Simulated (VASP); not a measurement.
# SiO2 (P-1) in VASP: a series of runs

Runs on SiO2. Level: PBE. Tasks: single point.

Program: VASP 6.6.1. These are calculated values, not measurements. Logs are shortened: lines on timing, memory, paths and dates and some standing lists are left out, and cuts for length are marked.

## Step 1: The cell of the first run

The typed cell holds 12 atoms: a = 6.895 Å, b = 6.895 Å, c = 6.863 Å, α = 99.97°, β = 96.30°, γ = 135.04°.

## Step 2: Single point, PBE

INCAR

```
SYSTEM = SiO2
PREC = Accurate
ENCUT = 520
EDIFF = 1E-6
ISMEAR = 0
SIGMA = 0.02
LREAL = .False.
LASPH = .True.
NELM = 60
ALGO = Normal
ISIF = 2
LWAVE = .False.
LCHARG = .False.
GGA = PE
NBANDS = 44
```

KPOINTS

```
regular mesh
0
Gamma
  6 6 6
  0 0 0
```

POSCAR

```
SiO2
1.0
   -4.5052549898      4.5052549898      2.6365112355
    4.5052549898     -4.5052549898      2.6365112355
    4.3387384049      4.6717715747     -2.5390643989
Si O
4 8
Direct
    0.1733815312      0.1844713405      0.3537660389
    0.8284867898      0.1822109530      0.0110880735
    0.1715132102      0.8177890470     -0.0110880735
    0.8266184688      0.8155286595      0.6462339611
    0.5000000000      0.5000000000      0.5000000000
    0.0000000000      0.5000000000      0.0000000000
    0.5000000000      0.0000000000      0.0000000000
    0.0000000000      0.0000000000      0.5000000000
    0.0013571777      0.2321337690      0.2307121004
    0.8113347898     -0.0020672748      0.8134218663
    0.1886652102      0.0020672748      0.1865781337
   -0.0013571777      0.7678662310      0.7692878996
```

Potentials or basis: VASP PAW PBE potentials, release 64 (Si, O).

Started as:

```
> cat potpaw_PBE.64/Si/POTCAR potpaw_PBE.64/O/POTCAR > POTCAR
> mpirun -np 1 vasp_std > vasp.out
```

OUTCAR:

```text
SYSTEM = SiO2
   PREC = Accurate
   ENCUT = 520
   EDIFF = 1E-6
   ISMEAR = 0
   LREAL = .False.
   LASPH = .True.
   NELM = 60
   ISIF = 2
   GGA = PE

 ion  position               nearest neighbor table
   1  0.173  0.184  0.354-   8 1.61  11 1.62   5 1.62   9 1.63   2 3.15
   2  0.828  0.182  0.011-   6 1.62   7 1.62  10 1.62   9 1.63   1 3.15
   3  0.172  0.818  0.989-   6 1.62   7 1.62  11 1.62  12 1.63   4 3.15
   4  0.827  0.816  0.646-   8 1.61  10 1.62   5 1.62  12 1.63   3 3.15
   5  0.500  0.500  0.500-   1 1.62   4 1.62
   6  0.000  0.500  0.000-   2 1.62   3 1.62
   7  0.500  0.000  0.000-   2 1.62   3 1.62
   8  0.000  0.000  0.500-   1 1.61   4 1.61
   9  0.001  0.232  0.231-   1 1.63   2 1.63
  10  0.811  0.998  0.813-   4 1.62   2 1.62
  11  0.189  0.002  0.187-   1 1.62   3 1.62
  12  0.999  0.768  0.769-   4 1.63   3 1.63

  LATTYP: Found a triclinic cell.
 ALAT       =     6.9371916027
 B/A-ratio  =     1.2751698542
 C/A-ratio  =     0.7601091008
 COS(alpha) =     0.0110157994
 COS(beta)  =     0.3941015657
 COS(gamma) =     0.6423007360

  Lattice vectors:

 A1 = (  -4.3387384049,  -4.6717715747,  -2.7339580721)
 A2 = (  -8.8439933947,  -0.1665165849,  -0.0974468366)
 A3 = (   0.0000000000,   0.0000000000,  -5.2730224710)

Analysis of symmetry for initial positions (statically):
=====================================================================
 Subroutine PRICEL returns:
 Original cell was already a primitive cell.

 Routine SETGRP: Setting up the symmetry group for a
 triclinic supercell.

 Subroutine GETGRP returns: Found  2 space group operations
 (whereof  2 operations were pure point group operations)
 out of a pool of  2 trial point group operations.

The static configuration has the point symmetry S_2 .

Analysis of symmetry for dynamics (positions and initial velocities):
=====================================================================
 Subroutine PRICEL returns:
 Original cell was already a primitive cell.

 Routine SETGRP: Setting up the symmetry group for a
 triclinic supercell.

 Subroutine GETGRP returns: Found  2 space group operations
 (whereof  2 operations were pure point group operations)
 out of a pool of  2 trial point group operations.

The dynamic configuration has the point symmetry S_2 .

[... 126 lines left out ...]
   POTIM  = 0.5000    time-step for ionic-motion
   TEBEG  =    0.0;   TEEND  =   0.0 temperature during run
   PSTRESS=    0.0 pullay stress
   NELECT =      64.0000    total number of electrons
   NUPDOWN=      -1.0000    fix difference up-down
   EMIN   =  10.00;   EMAX   =-10.00  energy-range for DOS
   EFERMI =   0.00;   METHOD = LEGACY
   ISMEAR =     0;   SIGMA  =   0.02  broadening in eV -4-tet -1-fermi 0-gaus
   EFERMI_NEDOS =   21; number of points for ismear=-14 and -15
   IALGO  =     38    algorithm
   IMIX   =      4    mixing-type and parameters
     AMIX     =   0.40;   BMIX     =  1.00
     AMIX_MAG =   1.60;   BMIX_MAG =  1.00
  volume/ion in A,a.u.               =      17.84       120.38
  Fermi-wavevector in a.u.,A,eV,Ry     =   1.094692  2.068668 16.304556  1.198351
  Thomas-Fermi vector in A             =   2.231002
   LORBIT       =      0    0 simple, 1 ext, 2 COOP (PROOUT), +10 PAW based schemes
   GGA     = PE    functional components
   LHFCALC =     F    Hartree Fock is set to
   AEXX    =    0.0000 exact exchange contribution
   IVDW    =     0    specifies the selected vdW correction
   LEPSILON=     F    determine dielectric tensor
   LRPA    =     F    only Hartree local field effects (RPA)
 non-spin polarized calculation
 Gauss-broadening in eV      SIGMA  =   0.02
  energy-cutoff  :      520.00
  volume of cell :      214.06
 maximum number of plane-waves:      5790
 NGX is ok and might be reduce to    54
   NGX = 25   NGY = 25   NGZ = 25

 number of electron      64.0000032 magnetization

 Free energy of the ion-electron system (eV)
  ---------------------------------------------------
  ext. energy  EPLUGINS =         0.00000000
  ---------------------------------------------------
  free energy    TOTEN  =       -94.84526118 eV

  energy without entropy =      -94.84526118  energy(sigma->0) =      -94.84526118

 E-fermi :  -1.0705     XC(G=0):  -7.2702

 val. band max:       -1.2005591538   @ k =   0.5000   0.5000   0.5000
 cond. band min:       4.1242886802   @ k =   0.0000   0.0000   0.0000
 fundamental gap:      5.3248478340
 Fermi energy:        -1.0705266098

 k-point     1 :       0.0000    0.0000    0.0000
  band No.  band energies     occupation
      1     -20.5305      2.00000
      2     -19.6910      2.00000
      3     -19.1777      2.00000
      4     -19.1677      2.00000
      5     -18.6125      2.00000
      6     -18.5780      2.00000
[... 1117 lines left out ...]
     43       9.5152      0.00000
     44       9.8821      0.00000

 [... further k-points ...]

------------------------ aborting loop because EDIFF is reached ----------------------------------------

  FORCE on cell =-STRESS in cart. coord.  units (eV):
  Direction    XX          YY          ZZ          XY          YZ          ZX
  --------------------------------------------------------------------------------------
  -------------------------------------------------------------------------------------
  Total       -0.4791223     -1.9454389     -1.0967066     -0.0150937     -0.7082156     -0.6475824
  in kB       -3.5861508    -14.5612887     -8.2086678     -0.1129739     -5.3008767     -4.8470474
  external PRESSURE =      -8.7853691 kB  Pullay stress =       0.0000000 kB

 VOLUME and BASIS-vectors are now :
 -----------------------------------------------------------------------------
  energy-cutoff  :      520.00
  volume of cell :      214.06
      direct lattice vectors                 reciprocal lattice vectors
    -4.505254990  4.505254990  2.636511235    -0.004101935  0.106879575  0.189644555
     4.505254990 -4.505254990  2.636511235     0.110981510  0.000000000  0.189644555
     4.338738405  4.671771575 -2.539064399     0.110981510  0.110981510  0.000000000

 POSITION                                       TOTAL-FORCE (eV/Angst)
 -----------------------------------------------------------------------------------
      1.58486      1.60275      0.04525         0.020637      0.023352      0.001448
     -2.86353      2.96344      2.63656         0.021935     -0.022595      0.001294
      7.20227      1.70833      0.09740        -0.021935      0.022595     -0.001294
      2.75388      3.06902      2.68871        -0.020637     -0.023352     -0.001448
      2.16937      2.33589      1.36698         0.000000      0.000000     -0.000000
      2.25263     -2.25263      1.31826         0.000000      0.000000     -0.000000
     -2.25263      2.25263      1.31826         0.000000      0.000000     -0.000000
      2.16937      2.33589     -1.26953         0.000000      0.000000     -0.000000
      2.04071      0.03813      0.02981        -0.017093     -0.000147     -0.001129
      4.36990      2.95945      2.70482        -0.000569      0.008298     -0.000125
     -0.03116      1.71232      0.02913         0.000569     -0.008298      0.000125
      2.29803      4.63364      2.70415         0.017093      0.000147      0.001129
 -----------------------------------------------------------------------------------
    total drift:                               -0.000000      0.000000     -0.000000

  FREE ENERGIE OF THE ION-ELECTRON SYSTEM (eV)
  ---------------------------------------------------
  free  energy   TOTEN  =       -94.8452611764 eV

  energy  without entropy=      -94.8452611764  energy(sigma->0) =      -94.84526118
```

OSZICAR:

```text
N       E                     dE             d eps       ncg     rms          rms(c)
DAV:   1     0.455743024379E+03    0.45574E+03   -0.31491E+04  9856   0.129E+03
DAV:   2    -0.655495157775E+02   -0.52129E+03   -0.50117E+03 12872   0.311E+02
DAV:   3    -0.107627754901E+03   -0.42078E+02   -0.41856E+02 11960   0.948E+01
DAV:   4    -0.108271035113E+03   -0.64328E+00   -0.64192E+00 12328   0.129E+01
DAV:   5    -0.108284032690E+03   -0.12998E-01   -0.12989E-01 12076   0.178E+00    0.292E+01
DAV:   6    -0.949077023346E+02    0.13376E+02   -0.52517E+01 11196   0.328E+01    0.135E+01
DAV:   7    -0.948822921081E+02    0.25410E-01   -0.15174E+00 12088   0.494E+00    0.498E+00
DAV:   8    -0.948430385003E+02    0.39254E-01   -0.76223E-02 12208   0.167E+00    0.192E+00
DAV:   9    -0.948414178152E+02    0.16207E-02   -0.48221E-02 12336   0.122E+00    0.421E-01
DAV:  10    -0.948455467249E+02   -0.41289E-02   -0.50273E-03 10728   0.337E-01    0.131E-01
DAV:  11    -0.948453153739E+02    0.23135E-03   -0.15331E-03 10776   0.209E-01    0.437E-02
DAV:  12    -0.948452835890E+02    0.31785E-04   -0.71746E-05 12360   0.472E-02    0.331E-02
DAV:  13    -0.948452672794E+02    0.16310E-04   -0.53148E-06 10120   0.176E-02    0.158E-02
DAV:  14    -0.948452612840E+02    0.59954E-05   -0.59330E-06  9988   0.127E-02    0.235E-03
DAV:  15    -0.948452611764E+02    0.10763E-06   -0.34190E-07  8616   0.474E-03
   1 F= -.94845261E+02 E0= -.94845261E+02  d E =-.415994E-22
```

Wall time 33 min (1 thread of Oxide Virtual Turin-like, shared host); peak memory 0.82 GiB.

Results:

| Item | Value |
| --- | --- |
| Free energy | -94.8453 eV |
| Pressure | -0.9 GPa |
| Largest force | 0.032 eV/Å |
| Band gap on the k mesh | 5.32 eV (least direct gap 5.33 eV) |

Forces in eV/Å, atoms in the order of the input:
```
Si   0.021  0.023  0.001
Si   0.022 -0.023  0.001
Si  -0.022  0.023 -0.001
Si  -0.021 -0.023 -0.001
O    0.000  0.000  0.000
O    0.000  0.000  0.000
O    0.000  0.000  0.000
O    0.000  0.000  0.000
O   -0.017  0.000 -0.001
O   -0.001  0.008  0.000
O    0.001 -0.008  0.000
O    0.017  0.000  0.001
```

Stress tensor (GPa, compression positive):
```
-0.36 -0.01 -0.48
-0.01 -1.46 -0.53
-0.48 -0.53 -0.82
```

## Step 3: Single point, PBE (shear of c along a, cell held: +3.0 %, then relaxed in part)

INCAR

```
ALGO = Normal
EDIFF = 1E-7
ENCUT = 520
GGA = PE
ISIF = 2
ISMEAR = 0
LASPH = True
LCHARG = True
LELF = True
LREAL = False
LVHAR = True
LWAVE = False
NBANDS = 44
NELM = 100
PREC = Accurate
SIGMA = 0.02
```

KPOINTS

```
k-points
0
Gamma
  6 6 6
```

POSCAR

```
SiO2
1.0
   -4.5052549898      4.5052549898      2.6365112355
    4.5052549898     -4.5052549898      2.6365112355
    4.3803675511      4.6301424285     -2.5634261080
Si O
4 8
Direct
    0.1740537800      0.1827932540      0.3537685226
    0.8273795316      0.1811249980      0.0087401392
    0.1726204684      0.8188750020     -0.0087401392
    0.8259462200      0.8172067460      0.6462314774
    0.5000000000      0.5000000000      0.5000000000
    0.0000000000      0.5000000000      0.0000000000
    0.5000000000      0.0000000000      0.0000000000
    0.0000000000      0.0000000000      0.5000000000
    0.0010669963      0.2277280194      0.2266272004
    0.8072053146     -0.0015108945      0.8087317530
    0.1927946854      0.0015108945      0.1912682470
   -0.0010669963      0.7722719806      0.7733727996
```

Potentials or basis: VASP PAW PBE potentials, release 64 (Si, O).

Started as:

```
> cat potpaw_PBE.64/Si/POTCAR potpaw_PBE.64/O/POTCAR > POTCAR
> mpirun -np 1 vasp_std > vasp.out
```

It took 35 min on 1 thread of Oxide Virtual Turin-like, shared host; peak memory 0.84 GiB.

The run converged. Its results:

* Free energy: -94.8541 eV
* Pressure: -0.6 GPa
* Largest force: 0.032 eV/Å
* Band gap on the k mesh: 5.33 eV (least direct gap 5.34 eV)

Forces in eV/Å, atoms in the order of the input:
```
Si   0.020  0.026  0.000
Si   0.020 -0.025  0.001
Si  -0.020  0.025 -0.001
Si  -0.020 -0.026  0.000
O    0.000  0.000  0.000
O    0.000  0.000  0.000
O    0.000  0.000  0.000
O    0.000  0.000  0.000
O   -0.016  0.000  0.000
O   -0.001  0.013  0.000
O    0.001 -0.013  0.000
O    0.016  0.000  0.000
```

Stress tensor (GPa, compression positive):
```
-0.27 -0.01 -0.37
-0.01 -0.88 -0.39
-0.37 -0.39 -0.53
```

Levels at points of the mesh, in eV from the valence-band top:
```csv
k point,band 29,band 30,band 31,band 32,band 33,band 34,band 35,band 36
"(0.00, 0.00, 0.00)",-0.84,-0.64,-0.03,-0.01,5.33,8.21,8.40,8.56
"(0.50, 0.00, 0.00)",-1.07,-0.77,-0.52,-0.26,7.47,7.67,8.59,8.60
"(0.00, 0.50, 0.00)",-1.05,-0.79,-0.60,-0.29,7.51,7.66,8.57,8.60
"(0.50, 0.50, 0.00)",-0.45,-0.41,-0.36,-0.23,6.48,6.87,8.46,8.71
"(0.00, 0.00, 0.50)",-0.44,-0.41,-0.36,-0.23,6.48,6.86,8.46,8.71
"(0.50, 0.00, 0.50)",-1.06,-0.74,-0.63,-0.29,7.48,7.70,8.57,8.69
"(0.00, 0.50, 0.50)",-1.09,-0.71,-0.56,-0.26,7.44,7.71,8.57,8.73
"(0.50, 0.50, 0.50)",-0.97,-0.21,-0.01,0.00,7.36,7.42,7.57,8.03
```

Caveat: the cell differs from its parent crystal (shear of c along a, cell held: +3.0 %, then relaxed in part). A k mesh can miss the band edges.

## Step 4: Single point, PBE

INCAR

```
PREC = Accurate ; ENCUT = 520
EDIFF = 1E-6 ; ISMEAR = 0
SIGMA = 0.02 ; LREAL = False
LASPH = True ; NELM = 100
ALGO = Normal ; ISIF = 2
LWAVE = False ; LCHARG = False
GGA = PE ; NBANDS = 44
```

KPOINTS

```
regular mesh
0
Gamma
  6 6 6
```

POSCAR

```
SiO2
1.0
   -4.5052549898      4.5052549898      2.6365112355
    4.5052549898     -4.5052549898      2.6365112355
    4.2554801124      4.7550298672     -2.4903409805
Si O
4 8
Direct
    0.1725279097      0.1874462417      0.3538964647
    0.8301639374      0.1839702963      0.0149101736
    0.1698360626      0.8160297037     -0.0149101736
    0.8274720903      0.8125537583      0.6461035353
    0.5000000000      0.5000000000      0.5000000000
    0.0000000000      0.5000000000      0.0000000000
    0.5000000000      0.0000000000      0.0000000000
    0.0000000000      0.0000000000      0.5000000000
    0.0017833668      0.2384047340      0.2364647481
    0.8168626635     -0.0032630609      0.8201519543
    0.1831373365      0.0032630609      0.1798480457
   -0.0017833668      0.7615952660      0.7635352519
```

Started as:

```
> cat potpaw_PBE.64/Si/POTCAR potpaw_PBE.64/O/POTCAR > POTCAR
> mpirun -np 1 vasp_std > vasp.out
```

Run time: 30 min. Hardware: 1 thread of Oxide Virtual Turin-like, shared host; peak memory 0.82 GiB.

The run converged. Its results:

```yaml
Free_energy: -94.8133 eV
Pressure: -1.5 GPa
Largest_force: 0.024 eV/Å
Band_gap_on_the_k_mesh: 5.29 eV (least direct gap 5.31 eV)
```

Forces in eV/Å, atoms in the order of the input:
```
Si   0.015  0.019  0.002
Si   0.016 -0.018  0.000
Si  -0.016  0.018  0.000
Si  -0.015 -0.019 -0.002
O    0.000  0.000  0.000
O    0.000  0.000  0.000
O    0.000  0.000  0.000
O    0.000  0.000  0.000
O   -0.009 -0.001  0.000
O   -0.001  0.009  0.000
O    0.001 -0.009  0.000
O    0.009  0.001  0.000
```

Stress tensor (GPa, compression positive):
```
-0.25  0.00 -0.71
 0.00 -2.80 -0.81
-0.71 -0.81 -1.39
```

Levels at points of the mesh, in eV from the valence-band top:
| k point | band 29 | band 30 | band 31 | band 32 | band 33 | band 34 | band 35 | band 36 |
| --- | --- | --- | --- | --- | --- | --- | --- | --- |
| (0.00, 0.00, 0.00) | -0.87 | -0.62 | -0.03 | -0.02 | 5.29 | 8.09 | 8.40 | 8.52 |
| (0.50, 0.00, 0.00) | -1.06 | -0.81 | -0.49 | -0.26 | 7.40 | 7.67 | 8.41 | 8.65 |
| (0.00, 0.50, 0.00) | -1.04 | -0.81 | -0.60 | -0.32 | 7.51 | 7.62 | 8.49 | 8.56 |
| (0.50, 0.50, 0.00) | -0.45 | -0.42 | -0.35 | -0.22 | 6.46 | 6.82 | 8.39 | 8.66 |
| (0.00, 0.00, 0.50) | -0.44 | -0.42 | -0.35 | -0.22 | 6.46 | 6.82 | 8.40 | 8.66 |
| (0.50, 0.00, 0.50) | -1.05 | -0.70 | -0.66 | -0.31 | 7.45 | 7.70 | 8.50 | 8.73 |
| (0.00, 0.50, 0.50) | -1.09 | -0.71 | -0.55 | -0.27 | 7.33 | 7.74 | 8.59 | 8.66 |
| (0.50, 0.50, 0.50) | -0.95 | -0.23 | -0.02 | 0.00 | 7.20 | 7.40 | 7.57 | 8.05 |

A k mesh can miss the band edges.

## Step 5: Summary

| cell | gap on the mesh (eV) | pressure (GPa) | largest force (eV/Å) |
| --- | --- | --- | --- |
| a = 6.895, b = 6.895, c = 6.863 Å, angles 100.0, 96.3, 135.0°, 12 atoms, atomic positions A | 5.32 | -0.9 | 0.03 |
| a = 6.895, b = 6.895, c = 6.870 Å, angles 99.6, 96.8, 135.0°, 12 atoms, atomic positions B | 5.33 | -0.6 | 0.03 |
| a = 6.895, b = 6.895, c = 6.850 Å, angles 100.8, 95.2, 135.0°, 12 atoms, atomic positions C | 5.29 | -1.5 | 0.02 |

Alike in all rows: task single point; level PBE; potentials or basis VASP PAW PBE potentials, release 64 (Si, O); no spin polarisation; k mesh 6 × 6 × 6; cutoff (eV) 520; smearing gaussian 0.02 eV.

Total energies depend on the potentials used, so only differences within one code and one set of settings carry meaning.
